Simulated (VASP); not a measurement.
# Na (P6_3/mmc) in VASP: further runs

Runs on Na. Level: LDA. Tasks: single point.

Everything below comes from runs of VASP 6.6.1. Logs are shortened: lines on timing, memory, paths and dates and some standing lists are left out, and cuts for length are marked.

### 1 The cell of the first run

The structure is hexagonal, space group P6_3/mmc (No. 194). Conventional cell: a = 3.525 Å, b = 3.525 Å, c = 5.711 Å, α = 90.00°, β = 90.00°, γ = 120.00°. Na (site symmetry -6m2) has 12 Na at 3.51 to 3.53 Å within 4.6 Å.

This isn't the form of Na at room conditions, which is bcc.

### 2 Single point, LDA (30.73 Å³/atom)

INCAR reads:

```
ALGO = Normal ; EDIFF = 1E-7
ENCUT = 520 ; GGA = CA
ISIF = 2 ; ISMEAR = -1
LASPH = T ; LCHARG = F
LREAL = F ; LWAVE = F
NBANDS = 14 ; NELM = 100
PREC = Accurate ; SIGMA = 0.05
```

KPOINTS reads:

```
k-points
0
Gamma
  12 12 7
```

POSCAR reads:

```
Na
1.0
    3.5250413223      0.0000000000      0.0000000000
   -1.7625206612      3.0527753345      0.0000000000
    0.0000000000      0.0000000000      5.7105669422
Na
2
Direct
    0.3333333333      0.6666666667      0.2500000000
    0.6666666667      0.3333333333      0.7500000000
```

Potentials or basis: VASP PAW LDA potentials, release 64 (Na_pv).

Launch:

```sh
$ cat potpaw_LDA.64/Na_pv/POTCAR > POTCAR
$ mpirun -np 1 vasp_std > vasp.out
```

OUTCAR:

```text
EDIFF = 1E-7
   ENCUT = 520
   GGA = CA
   ISIF = 2
   ISMEAR = -1
   LASPH = T
   LREAL = F
   NELM = 100
   PREC = Accurate

 ion  position               nearest neighbor table
   1  0.333  0.667  0.250-
   2  0.667  0.333  0.750-

  LATTYP: Found a hexagonal cell.
 ALAT       =     3.5250413223
 C/A-ratio  =     1.6200000000

  Lattice vectors:

 A1 = (   3.5250413223,   0.0000000000,   0.0000000000)
 A2 = (  -1.7625206612,   3.0527753345,   0.0000000000)
 A3 = (   0.0000000000,   0.0000000000,   5.7105669422)

Analysis of symmetry for initial positions (statically):
=====================================================================
 Subroutine PRICEL returns:
 Original cell was already a primitive cell.

 Routine SETGRP: Setting up the symmetry group for a
 hexagonal supercell.

 Subroutine GETGRP returns: Found 24 space group operations
 (whereof 12 operations were pure point group operations)
 out of a pool of 24 trial point group operations.

The static configuration has the point symmetry D_3d.
 The point group associated with its full space group is D_6h.

Analysis of symmetry for dynamics (positions and initial velocities):
=====================================================================
 Subroutine PRICEL returns:
 Original cell was already a primitive cell.

 Routine SETGRP: Setting up the symmetry group for a
 hexagonal supercell.

 Subroutine GETGRP returns: Found 24 space group operations
 (whereof 12 operations were pure point group operations)
 out of a pool of 24 trial point group operations.

The dynamic configuration has the point symmetry D_3d.
 The point group associated with its full space group is D_6h.

 Subroutine INISYM returns: Found 24 space group operations
 (whereof 12 operations are pure point group operations),
 and found     1 'primitive' translations

----------------------------------------------------------------------------------------

                                     Primitive cell

  volume of cell :      61.4523

  direct lattice vectors                    reciprocal lattice vectors
     3.525041322  0.000000000  0.000000000     0.283684618  0.163785390  0.000000000
    -1.762520661  3.052775335  0.000000000     0.000000000  0.327570781  0.000000000
     0.000000000  0.000000000  5.710566942     0.000000000  0.000000000  0.175113962
[... 90 lines left out ...]
   ISIF   =      2    stress and relaxation
   ISYM   =      2    0-nonsym 1-usesym 2-fastsym
   POTIM  = 0.5000    time-step for ionic-motion
   TEBEG  =    0.0;   TEEND  =   0.0 temperature during run
   PSTRESS=    0.0 pullay stress
   NELECT =      14.0000    total number of electrons
   NUPDOWN=      -1.0000    fix difference up-down
   EMIN   =  10.00;   EMAX   =-10.00  energy-range for DOS
   EFERMI =   0.00;   METHOD = LEGACY
   ISMEAR =    -1;   SIGMA  =   0.05  broadening in eV -4-tet -1-fermi 0-gaus
   EFERMI_NEDOS =   21; number of points for ismear=-14 and -15
   IALGO  =     38    algorithm
   IMIX   =      4    mixing-type and parameters
     AMIX     =   0.40;   BMIX     =  1.00
     AMIX_MAG =   1.60;   BMIX_MAG =  1.00
  volume/ion in A,a.u.               =      30.73       207.35
  Fermi-wavevector in a.u.,A,eV,Ry     =   0.999857  1.889457 13.601947  0.999715
  Thomas-Fermi vector in A             =   2.132175
   LORBIT       =      0    0 simple, 1 ext, 2 COOP (PROOUT), +10 PAW based schemes
   GGA     = CA    functional components
   LHFCALC =     F    Hartree Fock is set to
   AEXX    =    0.0000 exact exchange contribution
   IVDW    =     0    specifies the selected vdW correction
   LEPSILON=     F    determine dielectric tensor
   LRPA    =     F    only Hartree local field effects (RPA)
 non-spin polarized calculation
  energy-cutoff  :      520.00
  volume of cell :       61.45
 maximum number of plane-waves:      1701
 NGX is ok and might be reduce to    28

 number of electron      13.9999993 magnetization

 Free energy of the ion-electron system (eV)
  ---------------------------------------------------
  ext. energy  EPLUGINS =         0.00000000
  ---------------------------------------------------
  free energy    TOTEN  =        -2.89989390 eV

  energy without entropy =       -2.89270333  energy(sigma->0) =       -2.89629862

 E-fermi :   0.7446     XC(G=0):  -7.2773

 val. band max:        0.7308989488   @ k =   0.1667   0.1667   0.2857
 cond. band min:       0.7519650250   @ k =   0.0833   0.0833   0.1429
 fundamental gap:      0.0210660762
 Fermi energy:         0.7445870129

 k-point     1 :       0.0000    0.0000    0.0000
  band No.  band energies     occupation
      1     -24.1426      2.00000
      2     -24.0817      2.00000
      3     -24.0817      2.00000
      4     -24.0720      2.00000
      5     -24.0720      2.00000
      6     -24.0719      2.00000
      7      -2.9641      2.00000
      8       1.3794      0.00001
      9       1.9011      0.00000
     10      11.6899      0.00000
     11      11.6899      0.00000
     12      12.2312      0.00000
     13      12.2312      0.00000
     14      12.3251      0.00000
[... 377 lines left out ...]
      1     -24.1270      2.00000
      2     -24.1148      2.00000
      3     -24.1104      2.00000
      4     -24.0926      2.00000
      5     -24.0817      2.00000
      6     -24.0792      2.00000
      7      -1.0380      2.00000
      8       2.1065      0.00000
      9       3.9610      0.00000
     10       4.9796      0.00000
     11       7.0448      0.00000
     12       8.8699      0.00000
     13       9.1655      0.00000
     14      11.1147      0.00000

 [... further k-points ...]

------------------------ aborting loop because EDIFF is reached ----------------------------------------

  FORCE on cell =-STRESS in cart. coord.  units (eV):
  Direction    XX          YY          ZZ          XY          YZ          ZX
  --------------------------------------------------------------------------------------
  -------------------------------------------------------------------------------------
  Total        0.3362296      0.3362296      0.3250900     -0.0000000      0.0000000      0.0000000
  in kB        8.7661369      8.7661369      8.4757072     -0.0000000      0.0000000      0.0000000
  external PRESSURE =       8.6693270 kB  Pullay stress =       0.0000000 kB

 VOLUME and BASIS-vectors are now :
 -----------------------------------------------------------------------------
  energy-cutoff  :      520.00
  volume of cell :       61.45
      direct lattice vectors                 reciprocal lattice vectors
     3.525041322  0.000000000  0.000000000     0.283684618  0.163785390  0.000000000
    -1.762520661  3.052775335  0.000000000     0.000000000  0.327570781  0.000000000
     0.000000000  0.000000000  5.710566942     0.000000000  0.000000000  0.175113962

 POSITION                                       TOTAL-FORCE (eV/Angst)
 -----------------------------------------------------------------------------------
     -0.00000      2.03518      1.42764        -0.000000     -0.000000      0.000000
      1.76252      1.01759      4.28293         0.000000      0.000000      0.000000
 -----------------------------------------------------------------------------------
    total drift:                                0.000000     -0.000000      0.000000

  FREE ENERGIE OF THE ION-ELECTRON SYSTEM (eV)
  ---------------------------------------------------
  free  energy   TOTEN  =        -2.8998939050 eV

  energy  without entropy=       -2.8927033262  energy(sigma->0) =       -2.89629862
```

OSZICAR:

```text
N       E                     dE             d eps       ncg     rms          rms(c)
DAV:   1     0.102809006735E+03    0.10281E+03   -0.77826E+03  2128   0.101E+03
DAV:   2     0.907811367495E+00   -0.10190E+03   -0.10066E+03  2188   0.287E+02
DAV:   3    -0.285558553144E+01   -0.37634E+01   -0.37599E+01  2710   0.615E+01
DAV:   4    -0.290459811344E+01   -0.49013E-01   -0.49010E-01  2434   0.760E+00
DAV:   5    -0.290562574186E+01   -0.10276E-02   -0.10276E-02  2692   0.109E+00    0.312E-01
DAV:   6    -0.290206199360E+01    0.35637E-02   -0.15255E-03  2578   0.558E-01    0.200E-01
DAV:   7    -0.289992393617E+01    0.21381E-02   -0.20365E-03  2668   0.550E-01    0.318E-02
DAV:   8    -0.289989345830E+01    0.30478E-04   -0.23463E-04  2698   0.259E-01    0.405E-03
DAV:   9    -0.289989381490E+01   -0.35660E-06   -0.41454E-06  2668   0.309E-02    0.190E-03
DAV:  10    -0.289989390496E+01   -0.90057E-07   -0.33145E-07  2500   0.759E-03
   1 F= -.28998939E+01 E0= -.28962986E+01  d E =-.719058E-02
```

stdout:

```text
POSCAR found type information on POSCAR Na
 POSCAR found :  1 types and       2 ions
 scaLAPACK will be used
 LDA part: xc-table for (Slater(with rela. corr.)+CA(PZ))
 , standard interpolation
 POSCAR, INCAR and KPOINTS ok, starting setup
 FFT: planning ... GRIDC
 FFT: planning ... GRID_SOFT
 FFT: planning ... GRID
 WAVECAR not read
 entering main loop
```

Run time: 57 s. Hardware: 1 thread of Oxide Virtual Turin-like, shared host; peak memory 0.14 GiB.

What came out:

| Property | Result |
| --- | --- |
| Free energy | -2.8999 eV |
| Pressure | 0.9 GPa |
| Band gap on the k mesh | zero (bands 7 and 8 overlap by 4.31 eV) |

### 3 Single point, LDA

This run uses another cell than the first one, of 33.40 Å³/atom.

INCAR reads:

```
PREC = Accurate ; ENCUT = 520
EDIFF = 1E-6 ; ISMEAR = -1
SIGMA = 0.05 ; LREAL = False
LASPH = True ; NELM = 60
ALGO = Normal ; ISIF = 2
LWAVE = False ; LCHARG = False
NBANDS = 14
```

KPOINTS reads:

```
Automatic mesh
0
Gamma
  12 12 7
```

POSCAR reads:

```
Na
1.0
    3.6243901095      0.0000000000      0.0000000000
   -1.8121950548      3.1388139080      0.0000000000
    0.0000000000      0.0000000000      5.8715119774
Na
2
Direct
    0.3333333333      0.6666666667      0.2500000000
    0.6666666667      0.3333333333      0.7500000000
```

Potentials or basis: VASP PAW LDA potentials, release 64 (Na_pv).

Launch:

```sh
$ cat potpaw_LDA.64/Na_pv/POTCAR > POTCAR
$ mpirun -np 1 vasp_std > vasp.out
```

OUTCAR:

```text
PREC = Accurate
   ENCUT = 520
   EDIFF = 1E-6
   ISMEAR = -1
   LREAL = False
   LASPH = True
   NELM = 60
   ISIF = 2

 ion  position               nearest neighbor table
   1  0.333  0.667  0.250-
   2  0.667  0.333  0.750-

  LATTYP: Found a hexagonal cell.
 ALAT       =     3.6243901095
 C/A-ratio  =     1.6200000000

  Lattice vectors:

 A1 = (   3.6243901095,   0.0000000000,   0.0000000000)
 A2 = (  -1.8121950548,   3.1388139080,   0.0000000000)
[... 592 lines left out ...]

 [... further k-points ...]

------------------------ aborting loop because EDIFF is reached ----------------------------------------

  FORCE on cell =-STRESS in cart. coord.  units (eV):
  Direction    XX          YY          ZZ          XY          YZ          ZX
  --------------------------------------------------------------------------------------
  -------------------------------------------------------------------------------------
  Total        0.0117580      0.0117580     -0.0018871     -0.0000000      0.0000000      0.0000000
  in kB        0.2820287      0.2820287     -0.0452635     -0.0000000      0.0000000      0.0000000
  external PRESSURE =       0.1729313 kB  Pullay stress =       0.0000000 kB

 VOLUME and BASIS-vectors are now :
 -----------------------------------------------------------------------------
  energy-cutoff  :      520.00
  volume of cell :       66.80
      direct lattice vectors                 reciprocal lattice vectors
     3.624390110  0.000000000  0.000000000     0.275908489  0.159295841  0.000000000
    -1.812195055  3.138813908  0.000000000     0.000000000  0.318591681  0.000000000
     0.000000000  0.000000000  5.871511977     0.000000000  0.000000000  0.170313882

 POSITION                                       TOTAL-FORCE (eV/Angst)
 -----------------------------------------------------------------------------------
     -0.00000      2.09254      1.46788         0.000000      0.000000      0.000000
      1.81220      1.04627      4.40363        -0.000000     -0.000000      0.000000
 -----------------------------------------------------------------------------------
    total drift:                                0.000000     -0.000000      0.000000

  FREE ENERGIE OF THE ION-ELECTRON SYSTEM (eV)
  ---------------------------------------------------
  free  energy   TOTEN  =        -2.9134179364 eV

  energy  without entropy=       -2.9058343962  energy(sigma->0) =       -2.90962617
```

OSZICAR:

```text
N       E                     dE             d eps       ncg     rms          rms(c)
DAV:   1     0.101484376569E+03    0.10148E+03   -0.77467E+03  2128   0.978E+02
DAV:   2     0.895934339798E+00   -0.10059E+03   -0.99512E+02  2200   0.282E+02
DAV:   3    -0.286698803301E+01   -0.37629E+01   -0.37595E+01  2662   0.615E+01
DAV:   4    -0.291672760063E+01   -0.49740E-01   -0.49737E-01  2392   0.756E+00
DAV:   5    -0.291779898104E+01   -0.10714E-02   -0.10714E-02  2710   0.112E+00    0.291E-01
DAV:   6    -0.291504913520E+01    0.27498E-02   -0.14545E-03  2578   0.534E-01    0.189E-01
DAV:   7    -0.291344675435E+01    0.16024E-02   -0.20136E-03  2626   0.533E-01    0.308E-02
DAV:   8    -0.291341757005E+01    0.29184E-04   -0.23276E-04  2686   0.258E-01    0.425E-03
DAV:   9    -0.291341793639E+01   -0.36634E-06   -0.45914E-06  2440   0.328E-02
   1 F= -.29134179E+01 E0= -.29096262E+01  d E =-.758354E-02
```

Wall time 72 s (1 thread of Oxide Virtual Turin-like, shared host); peak memory 0.14 GiB.

Results:

* Free energy: -2.9134 eV
* Pressure: 0.0 GPa
* Band gap on the k mesh: zero (bands 7 and 8 overlap by 4.14 eV)

The gap in the log of VASP goes by the Fermi energy; the results here count the filled bands.